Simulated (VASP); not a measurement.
# GaSb (F-43m) in VASP: relaxation of cell and atoms with HSE06

Aim: the relaxation of cell and atoms of GaSb with HSE06.

Everything below comes from runs of VASP 6.6.1. Logs are shortened: lines on timing, memory, paths and dates and some standing lists are left out, and cuts for length are marked.

## (1) The cell of the first run

It takes space group F-43m (No. 216, cubic). The conventional cell has a = 6.132 Å, b = 6.132 Å, c = 6.132 Å, α = 90.00°, β = 90.00°, γ = 90.00°. Within 3.5 Å of Ga (site symmetry -43m) lie 4 Sb at 2.66 Å. Within 3.5 Å of Sb (site symmetry -43m) lie 4 Ga at 2.66 Å.

## (2) Relaxation of cell and atoms, HSE06

POSCAR reads:

```
GaSb
1.0
    0.0000000000      3.0658848228      3.0658848228
    3.0658848228      0.0000000000      3.0658848228
    3.0658848228      3.0658848228      0.0000000000
Ga Sb
1 1
Direct
    0.0000000000      0.0000000000      0.0000000000
    0.2500000000      0.2500000000      0.2500000000
```

INCAR.step1 reads:

```
SYSTEM = GaSb
PREC     = Accurate       ! precision mode
ENCUT    = 500            ! plane-wave cutoff, eV
EDIFF    = 1E-5           ! SCF threshold, eV
ISMEAR   = -1             ! smearing method
SIGMA    = 0.02           ! smearing width, eV
LREAL    = .FALSE.        ! projectors in reciprocal space
LASPH    = .TRUE.         ! aspherical terms in the spheres
NELM     = 120            ! most SCF steps
ALGO     = Normal         ! electronic algorithm
LWAVE    = .TRUE.         ! write WAVECAR
LCHARG   = .FALSE.        ! write CHGCAR
GGA      = PE             ! functional
NBANDS   = 21             ! bands
GGA_COMPAT= .FALSE.      
IBRION   = 2              ! ionic algorithm
ISIF     = 3              ! what is computed and relaxed
EDIFFG   = -0.005         ! ionic threshold
NELMIN   = 4            
NSW      = 100            ! ionic steps
```

INCAR.step2 reads:

```
SYSTEM = GaSb
PREC     = Accurate       ! precision mode
ENCUT    = 500            ! plane-wave cutoff, eV
EDIFF    = 1E-7           ! SCF threshold, eV
ISMEAR   = -1             ! smearing method
SIGMA    = 0.02           ! smearing width, eV
LREAL    = .FALSE.        ! projectors in reciprocal space
LASPH    = .TRUE.         ! aspherical terms in the spheres
NELM     = 120            ! most SCF steps
ALGO     = Normal         ! electronic algorithm
ISIF     = 3              ! what is computed and relaxed
LWAVE    = .FALSE.        ! write WAVECAR
LCHARG   = .FALSE.        ! write CHGCAR
GGA      = PE             ! functional
LHFCALC  = .TRUE.         ! exact exchange
HFSCREEN = 0.2079         ! screening, 1/A
PRECFOCK = Normal       
IBRION   = 2              ! ionic algorithm
NSW      = 80             ! ionic steps
EDIFFG   = -0.005         ! ionic threshold
ISTART   = 1            
GGA_COMPAT= .FALSE.      
NELMIN   = 4
```

KPOINTS reads:

```
Automatic mesh
0
G
  4 4 4
  0 0 0
```

Potentials or basis: VASP PAW PBE potentials, release 64 (Ga_d, Sb_d_GW).

Run with:

```sh
$ cat potpaw_PBE.64/Ga_d/POTCAR potpaw_PBE.64/Sb_d_GW/POTCAR > POTCAR
$ cp INCAR.step1 INCAR
$ mpirun -np 1 vasp_std > vasp.out
$ cp INCAR.step2 INCAR
$ mpirun -np 1 vasp_std > vasp.out
```

OUTCAR:

```text
SYSTEM = GaSb
   PREC = Accurate
   ENCUT = 500
   EDIFF = 1E-7
   ISMEAR = -1
   LREAL = .FALSE.
   LASPH = .TRUE.
   NELM = 120
   ISIF = 3
   GGA = PE
   LHFCALC = .TRUE.
   HFSCREEN = 0.2079
   PRECFOCK = Normal
   IBRION = 2
   NSW = 80
   EDIFFG = -0.005
   ISTART = 1
   NELMIN = 4

 ion  position               nearest neighbor table
   1  0.000  0.000  0.000-   2 2.66   2 2.66   2 2.66   2 2.66
   2  0.250  0.250  0.250-   1 2.66   1 2.66   1 2.66   1 2.66

  LATTYP: Found a face centered cubic cell.
 ALAT       =     6.1317696456

  Lattice vectors:

 A1 = (   0.0000000000,   3.0658848228,   3.0658848228)
 A2 = (   3.0658848228,   0.0000000000,   3.0658848228)
 A3 = (   3.0658848228,   3.0658848228,   0.0000000000)

Analysis of symmetry for initial positions (statically):
=====================================================================
 Subroutine PRICEL returns:
 Original cell was already a primitive cell.

 Routine SETGRP: Setting up the symmetry group for a
 face centered cubic supercell.

 Subroutine GETGRP returns: Found 24 space group operations
 (whereof 24 operations were pure point group operations)
 out of a pool of 48 trial point group operations.

The static configuration has the point symmetry T_d .

Analysis of symmetry for dynamics (positions and initial velocities):
=====================================================================
 Subroutine PRICEL returns:
 Original cell was already a primitive cell.

 Routine SETGRP: Setting up the symmetry group for a
 face centered cubic supercell.

 Subroutine GETGRP returns: Found 24 space group operations
 (whereof 24 operations were pure point group operations)
 out of a pool of 48 trial point group operations.

The dynamic configuration has the point symmetry T_d .

 Subroutine INISYM returns: Found 24 space group operations
 (whereof 24 operations are pure point group operations),
 and found     1 'primitive' translations

----------------------------------------------------------------------------------------

                                     Primitive cell

  volume of cell :      57.6365

  direct lattice vectors                    reciprocal lattice vectors
     0.000000000  3.065884823  3.065884823    -0.163085057  0.163085057  0.163085057
[... 63 lines left out ...]
   ISPIN  =      1    spin polarized calculation?
   LNONCOLLINEAR =      F non collinear calculations
   LSORBIT =      F    spin-orbit coupling
   LASPH  =      T    aspherical Exc in radial PAW
   ENCUT  =  500.0 eV  36.75 Ry    6.06 a.u.   7.91  7.91  7.91*2*pi/ulx,y,z
   NELM   =    120;   NELMIN=  4; NELMDL=  0     # of ELM steps
   EDIFF  = 0.1E-06   stopping-criterion for ELM
   LREAL  =      F    real-space projection
   EDIFFG = -.5E-02   stopping-criterion for IOM
   NSW    =     80    number of steps for IOM
   IBRION =      2    ionic relax: 0-MD 1-quasi-New 2-CG
   NFREE  =      1    steps in history (QN), initial steepest desc. (CG)
   ISIF   =      3    stress and relaxation
   ISYM   =      3    0-nonsym 1-usesym 2-fastsym
   POTIM  = 0.5000    time-step for ionic-motion
   TEBEG  =    0.0;   TEEND  =   0.0 temperature during run
   PSTRESS=    0.0 pullay stress
   NELECT =      28.0000    total number of electrons
   NUPDOWN=      -1.0000    fix difference up-down
   EMIN   =  10.00;   EMAX   =-10.00  energy-range for DOS
   EFERMI =   0.00;   METHOD = LEGACY
   ISMEAR =    -1;   SIGMA  =   0.02  broadening in eV -4-tet -1-fermi 0-gaus
   EFERMI_NEDOS =   21; number of points for ismear=-14 and -15
   IALGO  =     38    algorithm
   IMIX   =      1    mixing-type and parameters
     AMIX     =   0.40;   BMIX     =  1.00
     AMIX_MAG =   1.60;   BMIX_MAG =  1.00
  volume/ion in A,a.u.               =      28.82       194.48
  Fermi-wavevector in a.u.,A,eV,Ry     =   1.286950  2.431983 22.534517  1.656240
  Thomas-Fermi vector in A             =   2.418994
   LORBIT       =      0    0 simple, 1 ext, 2 COOP (PROOUT), +10 PAW based schemes
   GGA     = PE    functional components
   LHFCALC =     T    Hartree Fock is set to
   PRECFOCK=normal    Normal, Fast or Accurate (Low or Medium for compatibility)
   ENCUT4O =  -1.0   cutoff for four orbital integrals eV
   NKREDX  =     1    reduce k-point grid by
   NKREDY  =     1    reduce k-point grid by
   NKREDZ  =     1    reduce k-point grid by
   AEXX    =    0.2500 exact exchange contribution
   HFSCREEN=    0.2079 screening length (either q_TF or 0.3 A-1)
   HFSCREENC=   0.2079 screening length for correlation (either q_TF or 0.3 A-1)
   ENCUTFOCK=  -1.0 apply spherical cutoff to Coloumb kernel
   IVDW    =     0    specifies the selected vdW correction
   LEPSILON=     F    determine dielectric tensor
   LRPA    =     F    only Hartree local field effects (RPA)
 conjugate gradient relaxation of ions
 non-spin polarized calculation
  energy-cutoff  :      500.00
  volume of cell :       57.64
 maximum number of plane-waves:      1476
  NGX = 24; NGY = 24; NGZ = 24

--------------------------------------- Ionic step        1  -------------------------------------------

 number of electron      27.9999980 magnetization

 Free energy of the ion-electron system (eV)
  ---------------------------------------------------
  ext. energy  EPLUGINS =         0.00000000
  ---------------------------------------------------
  free energy    TOTEN  =        -8.58191209 eV

  energy without entropy =       -8.58191209  energy(sigma->0) =       -8.58191209

------------------------ aborting loop because EDIFF is reached ----------------------------------------

  FORCE on cell =-STRESS in cart. coord.  units (eV):
  Direction    XX          YY          ZZ          XY          YZ          ZX
  --------------------------------------------------------------------------------------
  -------------------------------------------------------------------------------------
  Total        0.1566665      0.1566665      0.1566665      0.0000000      0.0000000     -0.0000000
  in kB        4.3550112      4.3550112      4.3550112      0.0000000      0.0000000     -0.0000000
  external PRESSURE =       4.3550112 kB  Pullay stress =       0.0000000 kB
[... 239 lines left out ...]
--------------------------------------- Ionic step        8  -------------------------------------------

 number of electron      27.9999990 magnetization

 Free energy of the ion-electron system (eV)
  ---------------------------------------------------
  ext. energy  EPLUGINS =         0.00000000
  ---------------------------------------------------
  free energy    TOTEN  =        -8.58252963 eV

  energy without entropy =       -8.58252963  energy(sigma->0) =       -8.58252963

 E-fermi :   3.7746     XC(G=0):  -7.6593

 val. band max:        3.3899649750   @ k =   0.0000   0.0000   0.0000
 cond. band min:       4.1425152103   @ k =   0.0000   0.0000   0.0000
 fundamental gap:      0.7525502352
 Fermi energy:         3.7746105582

 k-point     1 :       0.0000    0.0000    0.0000
  band No.  band energies     occupation
      1     -27.5151      2.00000
      2     -27.5151      2.00000
      3     -27.5151      2.00000
      4     -27.4923      2.00000
      5     -27.4923      2.00000
      6     -14.2834      2.00000
[... 186 lines left out ...]
  FREE ENERGIE OF THE ION-ELECTRON SYSTEM (eV)
  ---------------------------------------------------
  free  energy   TOTEN  =        -8.5825296304 eV

  energy  without entropy=       -8.5825296301  energy(sigma->0) =       -8.58252963

 reached required accuracy - stopping structural energy minimisation
```

It took 70 min on 1 thread of AMD EPYC 9R45 (Zen 5), shared host; peak memory 0.28 GiB.

Results:

```yaml
Free_energy: -8.5825 eV
Relaxed_volume: 29.05 Å³/atom
Relaxed_cell: a = 4.347 Å, b = 4.347 Å, c = 4.347 Å, α = 60.00°, β = 60.00°, γ = 60.00°
Space_group_after_relaxing_to_0.1_Å: F-43m (No. 216)
Energy_gained_by_relaxing: 0.3 meV/atom
Ionic_steps: 8
Pressure_after_relaxing: 0.0 GPa
Band_gap_on_the_k_mesh: 0.75 eV
```

The path:
```
step  energy change (eV)  largest force (eV/Å)  pressure (GPa)  volume (Å³)
   1              0.0000                0.0000            0.44        57.64
   2             -0.0005                0.0000           -0.19        58.29
   3             -0.0006                0.0000            0.07        58.09
   4             -0.0006                0.0000           -0.06        58.14
   5             -0.0006                0.0000            0.03        58.12
   6             -0.0006                0.0000           -0.04        58.13
   7             -0.0006                0.0000            0.08        58.07
   8             -0.0006                0.0000           -0.01        58.09
```

Final structure:
```
CELL_PARAMETERS angstrom
0.00000 3.07397 3.07397
3.07397 0.00000 3.07397
3.07397 3.07397 0.00000
ATOMIC_POSITIONS crystal
Ga 0.00000 0.00000 0.00000
Sb 0.25000 0.25000 0.25000
```

Caveat: the k points lie up to 0.44 Å⁻¹ apart in the final cell; the PAW data sets were made with another functional, which shifts forces and pressure a little; spin-orbit coupling is left out, which moves the levels of the heavy elements. A k mesh can miss the band edges.
